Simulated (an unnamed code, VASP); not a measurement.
## One calculation of La, two programs

INCAR

```
PREC = Accurate
ENCUT = 520
EDIFF = 1E-7
ISMEAR = 1
SIGMA = 0.1
LREAL = F
LASPH = T
NELM = 60
ALGO = Normal
ISIF = 2
LWAVE = F
LCHARG = F
GGA = PE
NBANDS = 30
```

Contents of KPOINTS:

```
regular mesh
0
Gamma
  10 10 3
```

File POSCAR:

```
La
1.0
    3.7726980145      0.0000000000      0.0000000000
   -1.8863490072      3.2672523214      0.0000000000
    0.0000000000      0.0000000000     12.1127038589
La
4
Direct
    0.0000000000      0.0000000000      0.0000000000
    0.0000000000      1.0000000000      0.5000000000
    0.3333333333      0.6666666667      0.7500000000
    0.6666666667      0.3333333333      0.2500000000
```

Input for the unnamed code:

```yaml
crystal:
  lattice:
    - [3.7726980145, 0.0, 0.0]
    - [-1.8863490072, 3.2672523214, 0.0]
    - [0.0, 0.0, 12.1127038589]
  atoms:
    - { symbol: La, position: [0.0, 0.0, 0.0] }
    - { symbol: La, position: [0.0, 1.0, 0.5] }
    - { symbol: La, position: [0.3333333333, 0.6666666667, 0.75] }
    - { symbol: La, position: [0.6666666667, 0.3333333333, 0.25] }
hamiltonian:
  xc: pbe
  pseudopotentials:
    kind: paw
    paw:
      La: "pseudopotentials/La.paw"
basis:
  ecutwfc: 420
  fft_grid_basis: typed
kpoints:
  mp_grid: { grid: [10, 10, 3], shift: [0, 0, 0] }
magnetization:
  spin_polarized: false
scf:
  occupations: { method: cold, width: 0.1 }
  lower_state_search: "off"
output:
  stress: true
```

Alike in both runs: task single point; functional PBE; k mesh 10 × 10 × 3; no spin polarisation.

|  | VASP | unnamed code |
| --- | --- | --- |
| version | VASP 6.6.1 | unnamed code |
| potentials or method | VASP PAW PBE potentials, release 64 (La) | plane waves (420 eV) with PAW, scalar-relativistic |
| plane-wave cutoff (eV) | 520 | 420 |
| occupations | methfessel-paxton of order 1, width 0.1 eV | cold, width 0.1 eV |
| valence electrons in the cell | 44 | 44 |

VASP gave:

| Item | Value |
| --- | --- |
| pressure (GPa) | 0.1 |
| traceless stress, the component that is largest in VASP (GPa) | -0.16 |

Question: Which values does the unnamed code return?

Answer: Pressure (GPa): 0.0; traceless stress, the component that is largest in VASP (GPa): -0.08.

Spin-orbit coupling is off throughout.

Run times:

- unnamed code: 12 s of wall time on 1 thread of an Intel Xeon Platinum 8259CL (Skylake/Cascade Lake), started by `dft run input.yaml --threads 1 --pin off --max-ram 3584MiB --backend cpu --events-out ev --progress --plain --runs-dir out`.

Each time is that of a single run on a shared host, so it is rough. A time includes anything else that the run computed. The unnamed code was a development build.
